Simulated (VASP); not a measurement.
# Si3S (Im-3m) in VASP: single point with PBE

Aim: the single point of Si3S with PBE.

All numbers are computed with VASP 6.6.1; they aren't measurements. Logs are shortened: lines on timing, memory, paths and dates and some standing lists are left out, and cuts for length are marked.

## Step 1: The cell of the first run

The structure is cubic, space group Im-3m (No. 229). Conventional cell: a = 5.431 Å, b = 5.431 Å, c = 5.431 Å, α = 90.00°, β = 90.00°, γ = 90.00°. Within 3.6 Å of Si (site symmetry 4/mmm) lie 4 Si at 2.72 Å and 2 S at 2.72 Å. S (site symmetry m-3m) has 6 Si at 2.72 Å within 3.6 Å.

The cell was generated, and may not be a known phase.

## Step 2: Single point, PBE

Input file INCAR:

```
PREC = Accurate
ENCUT = 500
EDIFF = 1E-6
ISMEAR = 0
SIGMA = 0.1
LREAL = False
LASPH = True
NELM = 120
ALGO = Normal
ISIF = 2
LWAVE = False
LCHARG = False
GGA = PE
NBANDS = 17
GGA_COMPAT = False
```

Input file KPOINTS:

```
Automatic mesh
0
Gamma
  4 4 4
```

Input file POSCAR:

```
Si3S
1.0
   -2.7153408900      2.7153408900      2.7153408900
    2.7153408900     -2.7153408900      2.7153408900
    2.7153408900      2.7153408900     -2.7153408900
Si S
3 1
Direct
    0.0000000000      0.5000000000      0.5000000000
    0.5000000000      0.0000000000      0.5000000000
    0.5000000000      0.5000000000      0.0000000000
    0.0000000000      0.0000000000      0.0000000000
```

Potentials or basis: VASP PAW PBE potentials, release 64 (Si, S).

Launch:

```sh
$ cat potpaw_PBE.64/Si/POTCAR potpaw_PBE.64/S/POTCAR > POTCAR
$ mpirun -np 1 vasp_std > vasp.out
```

OUTCAR:

```text
PREC = Accurate
   ENCUT = 500
   EDIFF = 1E-6
   ISMEAR = 0
   LREAL = False
   LASPH = True
   NELM = 120
   ISIF = 2
   GGA = PE

 ion  position               nearest neighbor table
   1  0.000  0.500  0.500-   2 2.72   3 2.72   4 2.72   4 2.72   3 2.72   2 2.72
   2  0.500  0.000  0.500-   1 2.72   3 2.72   4 2.72   3 2.72   4 2.72   1 2.72
   3  0.500  0.500  0.000-   1 2.72   2 2.72   4 2.72   2 2.72   1 2.72   4 2.72
   4  0.000  0.000  0.000-   1 2.72   2 2.72   3 2.72   1 2.72   2 2.72   3 2.72

  LATTYP: Found a body centered cubic cell.
 ALAT       =     5.4306817800

  Lattice vectors:

 A1 = (  -2.7153408900,   2.7153408900,   2.7153408900)
 A2 = (   2.7153408900,  -2.7153408900,   2.7153408900)
 A3 = (   2.7153408900,   2.7153408900,  -2.7153408900)

Analysis of symmetry for initial positions (statically):
=====================================================================
 Subroutine PRICEL returns:
 Original cell was already a primitive cell.

 Routine SETGRP: Setting up the symmetry group for a
 body centered cubic supercell.

 Subroutine GETGRP returns: Found 48 space group operations
 (whereof 48 operations were pure point group operations)
 out of a pool of 48 trial point group operations.

The static configuration has the point symmetry O_h .

Analysis of symmetry for dynamics (positions and initial velocities):
=====================================================================
 Subroutine PRICEL returns:
 Original cell was already a primitive cell.

 Routine SETGRP: Setting up the symmetry group for a
 body centered cubic supercell.

 Subroutine GETGRP returns: Found 48 space group operations
 (whereof 48 operations were pure point group operations)
 out of a pool of 48 trial point group operations.

The dynamic configuration has the point symmetry O_h .

 Subroutine INISYM returns: Found 48 space group operations
 (whereof 48 operations are pure point group operations),
 and found     1 'primitive' translations

----------------------------------------------------------------------------------------

                                     Primitive cell

  volume of cell :      80.0817

  direct lattice vectors                    reciprocal lattice vectors
    -2.715340890  2.715340890  2.715340890     0.000000000  0.184138942  0.184138942
     2.715340890 -2.715340890  2.715340890     0.184138942  0.000000000  0.184138942
     2.715340890  2.715340890 -2.715340890     0.184138942  0.184138942  0.000000000

  length of vectors
     4.703108381  4.703108381  4.703108381     0.260411790  0.260411790  0.260411790

  position of ions in fractional coordinates (direct lattice)
     0.000000000  0.500000000  0.500000000
     0.500000000  0.000000000  0.500000000
     0.500000000  0.500000000  0.000000000
     0.000000000  0.000000000  0.000000000

  ion indices of the primitive-cell ions
   primitive index   ion index
                 1           1
                 2           2
                 3           3
                 4           4

----------------------------------------------------------------------------------------

 KPOINTS: Automatic mesh

Automatic generation of k-mesh.
 Grid dimensions read from file:
 generate k-points for:    4    4    4

 Generating k-lattice:

  Cartesian coordinates                     Fractional coordinates (reciprocal lattice)
     0.000000000  0.046034736  0.046034736     0.250000000  0.000000000  0.000000000
     0.046034736  0.000000000  0.046034736     0.000000000  0.250000000  0.000000000
     0.046034736  0.046034736  0.000000000     0.000000000  0.000000000  0.250000000

  Length of vectors
     0.065102947  0.065102947  0.065102947

  Shift w.r.t. Gamma in fractional coordinates (k-lattice)
     0.000000000  0.000000000  0.000000000

 Subroutine IBZKPT returns following result:
 ===========================================

 Found      8 irreducible k-points:

 Following reciprocal coordinates:
            Coordinates               Weight
  0.000000  0.000000  0.000000      1.000000
  0.250000  0.000000  0.000000     12.000000
  0.500000  0.000000  0.000000      6.000000
  0.250000  0.250000  0.000000     24.000000
  0.250000  0.250000  0.250000      2.000000
 -0.250000  0.250000  0.250000      6.000000
  0.500000  0.500000  0.250000     12.000000
  0.500000  0.500000  0.500000      1.000000
   k-points           NKPTS =      8   k-points in BZ     NKDIM =      8   number of bands    NBANDS=     17
   number of dos      NEDOS =    301   number of ions     NIONS =      4
   total plane-waves  NPLWV =  46656
   dimension x,y,z NGX =    36 NGY =   36 NGZ =   36
   dimension x,y,z NGXF=    72 NGYF=   72 NGZF=   72
   ions per type =               3   1
   NGX,Y,Z   is equivalent  to a cutoff of  12.73, 12.73, 12.73 a.u.
   NGXF,Y,Z  is equivalent  to a cutoff of  25.45, 25.45, 25.45 a.u.
 SYSTEM =  unknown system
   PREC   = accura    normal or accurate (medium, high low for compatibility)
   ISTART =      0    job   : 0-new  1-cont  2-samecut
   ICHARG =      2    charge: 1-file 2-atom 10-const
   ISPIN  =      1    spin polarized calculation?
   LNONCOLLINEAR =      F non collinear calculations
   LSORBIT =      F    spin-orbit coupling
   LASPH  =      T    aspherical Exc in radial PAW
   ENCUT  =  500.0 eV  36.75 Ry    6.06 a.u.   8.57  8.57  8.57*2*pi/ulx,y,z
   NELM   =    120;   NELMIN=  2; NELMDL= -5     # of ELM steps
   EDIFF  = 0.1E-05   stopping-criterion for ELM
   LREAL  =      F    real-space projection
   EDIFFG = 0.1E-04   stopping-criterion for IOM
   NSW    =      0    number of steps for IOM
   IBRION =     -1    ionic relax: 0-MD 1-quasi-New 2-CG
   NFREE  =      0    steps in history (QN), initial steepest desc. (CG)
   ISIF   =      2    stress and relaxation
   ISYM   =      2    0-nonsym 1-usesym 2-fastsym
   POTIM  = 0.5000    time-step for ionic-motion
   TEBEG  =    0.0;   TEEND  =   0.0 temperature during run
   PSTRESS=    0.0 pullay stress
   NELECT =      18.0000    total number of electrons
   NUPDOWN=      -1.0000    fix difference up-down
   EMIN   =  10.00;   EMAX   =-10.00  energy-range for DOS
   EFERMI =   0.00;   METHOD = LEGACY
   ISMEAR =     0;   SIGMA  =   0.10  broadening in eV -4-tet -1-fermi 0-gaus
   EFERMI_NEDOS =   21; number of points for ismear=-14 and -15
   IALGO  =     38    algorithm
   IMIX   =      4    mixing-type and parameters
     AMIX     =   0.40;   BMIX     =  1.00
     AMIX_MAG =   1.60;   BMIX_MAG =  1.00
  volume/ion in A,a.u.               =      20.02       135.10
  Fermi-wavevector in a.u.,A,eV,Ry     =   0.995378  1.880991 13.480341  0.990777
  Thomas-Fermi vector in A             =   2.127394
   LORBIT       =      0    0 simple, 1 ext, 2 COOP (PROOUT), +10 PAW based schemes
   GGA     = PE    functional components
   LHFCALC =     F    Hartree Fock is set to
   AEXX    =    0.0000 exact exchange contribution
   IVDW    =     0    specifies the selected vdW correction
   LEPSILON=     F    determine dielectric tensor
   LRPA    =     F    only Hartree local field effects (RPA)
 non-spin polarized calculation
 Gauss-broadening in eV      SIGMA  =   0.10
  energy-cutoff  :      500.00
  volume of cell :       80.08
 maximum number of plane-waves:      2093
 NGX is ok and might be reduce to    36

 number of electron      17.9999998 magnetization

 Free energy of the ion-electron system (eV)
  ---------------------------------------------------
  ext. energy  EPLUGINS =         0.00000000
  ---------------------------------------------------
  free energy    TOTEN  =       -19.20408825 eV

  energy without entropy =      -19.19047552  energy(sigma->0) =      -19.19728188

 E-fermi :   5.3956     XC(G=0):  -9.7781

 val. band max:        5.3458339072   @ k =   0.5000   0.5000   0.2500
 cond. band min:       5.8746447682   @ k =   0.5000   0.0000   0.0000
 fundamental gap:      0.5288108609
 Fermi energy:         5.3956054760

 k-point     1 :       0.0000    0.0000    0.0000
  band No.  band energies     occupation
      1      -8.0038      2.00000
      2      -2.6203      2.00000
      3       1.7199      2.00000
      4       1.7199      2.00000
      5       1.7199      2.00000
      6       1.8455      2.00000
[... 9 lines left out ...]
     16      10.5467      0.00000
     17      13.1949      0.00000

 k-point     2 :       0.2500    0.0000    0.0000
  band No.  band energies     occupation
      1      -7.7161      2.00000
      2      -3.0891      2.00000
      3      -0.2109      2.00000
      4       0.3643      2.00000
      5       1.4525      2.00000
      6       2.9101      2.00000
[... 9 lines left out ...]
     16      11.0679      0.00000
     17      12.5506      0.00000

 k-point     3 :       0.5000    0.0000    0.0000
  band No.  band energies     occupation
      1      -7.3581      2.00000
      2      -3.5519      2.00000
      3      -1.3149      2.00000
      4      -0.1748      2.00000
      5       1.2230      2.00000
      6       2.7291      2.00000
[... 9 lines left out ...]
     16      13.3264      0.00000
     17      13.5267      0.00000

 k-point     4 :       0.2500    0.2500    0.0000
  band No.  band energies     occupation
      1      -7.3707      2.00000
      2      -3.2586      2.00000
      3      -1.9096      2.00000
      4      -0.3132      2.00000
      5       2.0874      2.00000
      6       2.6091      2.00000
[... 9 lines left out ...]
     16      11.7513      0.00000
     17      11.9706      0.00000

 k-point     5 :       0.2500    0.2500    0.2500
  band No.  band energies     occupation
      1      -7.2429      2.00000
      2      -2.4313      2.00000
      3      -2.4313      2.00000
      4      -2.4313      2.00000
      5       4.1261      2.00000
      6       4.1261      2.00000
[... 9 lines left out ...]
     16       8.7955      0.00000
     17      16.1650      0.00000

 k-point     6 :      -0.2500    0.2500    0.2500
  band No.  band energies     occupation
      1      -7.5046      2.00000
      2      -3.1982      2.00000
      3      -0.9166      2.00000
      4       0.8068      2.00000
      5       0.8068      2.00000
      6       1.6328      2.00000
[... 9 lines left out ...]
     16      12.6026      0.00000
     17      12.6026      0.00000

 k-point     7 :       0.5000    0.5000    0.2500
  band No.  band energies     occupation
      1      -7.2692      2.00000
      2      -3.0353      2.00000
      3      -2.0455      2.00000
      4       0.4049      2.00000
      5       1.4496      2.00000
      6       1.8111      2.00000
[... 9 lines left out ...]
     16      12.1673      0.00000
     17      12.2618      0.00000

 k-point     8 :       0.5000    0.5000    0.5000
  band No.  band energies     occupation
      1      -7.1852      2.00000
      2      -2.0919      2.00000
      3      -2.0919      2.00000
      4      -0.0470      2.00000
      5      -0.0470      2.00000
      6      -0.0470      2.00000
[... 9 lines left out ...]
     16      11.6368      0.00000
     17      14.6696      0.00000

------------------------ aborting loop because EDIFF is reached ----------------------------------------

  FORCE on cell =-STRESS in cart. coord.  units (eV):
  Direction    XX          YY          ZZ          XY          YZ          ZX
  --------------------------------------------------------------------------------------
  -------------------------------------------------------------------------------------
  Total       -6.1364024     -6.1364024     -6.1364024      0.0000000     -0.0000000      0.0000000
  in kB     -122.7697430   -122.7697430   -122.7697430      0.0000000     -0.0000000      0.0000000
  external PRESSURE =    -122.7697430 kB  Pullay stress =       0.0000000 kB

 VOLUME and BASIS-vectors are now :
 -----------------------------------------------------------------------------
  energy-cutoff  :      500.00
  volume of cell :       80.08
      direct lattice vectors                 reciprocal lattice vectors
    -2.715340890  2.715340890  2.715340890     0.000000000  0.184138942  0.184138942
     2.715340890 -2.715340890  2.715340890     0.184138942  0.000000000  0.184138942
     2.715340890  2.715340890 -2.715340890     0.184138942  0.184138942  0.000000000

 POSITION                                       TOTAL-FORCE (eV/Angst)
 -----------------------------------------------------------------------------------
      2.71534      0.00000      0.00000         0.000000      0.000000      0.000000
      0.00000      2.71534      0.00000        -0.000000      0.000000     -0.000000
      0.00000      0.00000      2.71534        -0.000000     -0.000000      0.000000
      0.00000      0.00000      0.00000         0.000000     -0.000000      0.000000
 -----------------------------------------------------------------------------------
    total drift:                                0.000000      0.000000     -0.000000

  FREE ENERGIE OF THE ION-ELECTRON SYSTEM (eV)
  ---------------------------------------------------
  free  energy   TOTEN  =       -19.2040882467 eV

  energy  without entropy=      -19.1904755185  energy(sigma->0) =      -19.19728188
```

It took 9.9 s on 1 thread of Intel Xeon 8481C, shared host; peak memory 0.19 GiB.

What came out:

```
Free energy            : -19.2041 eV
Pressure               : -12.3 GPa
Band gap on the k mesh : zero (bands 9 and 10 overlap by 3.25 eV)
```

Levels at points of the mesh, in eV from the Fermi level:
```
           k point  band 6  band 7  band 8  band 9  band 10  band 11  band 12  band 13
(0.00, 0.00, 0.00)   -3.55   -3.55   -1.86   -1.86    -1.86     2.95     2.95     2.95
(0.50, 0.00, 0.00)   -2.67   -1.46   -0.91    0.48     0.67     2.19     3.05     4.19
(0.50, 0.50, 0.50)   -5.44   -0.65   -0.50   -0.50    -0.50     5.99     5.99     5.99
```

Caveat: the k points lie up to 0.41 Å⁻¹ apart, too coarse for converged energies and pressures of a metal.

The gap in the log of VASP goes by the Fermi energy; the results here count the filled bands.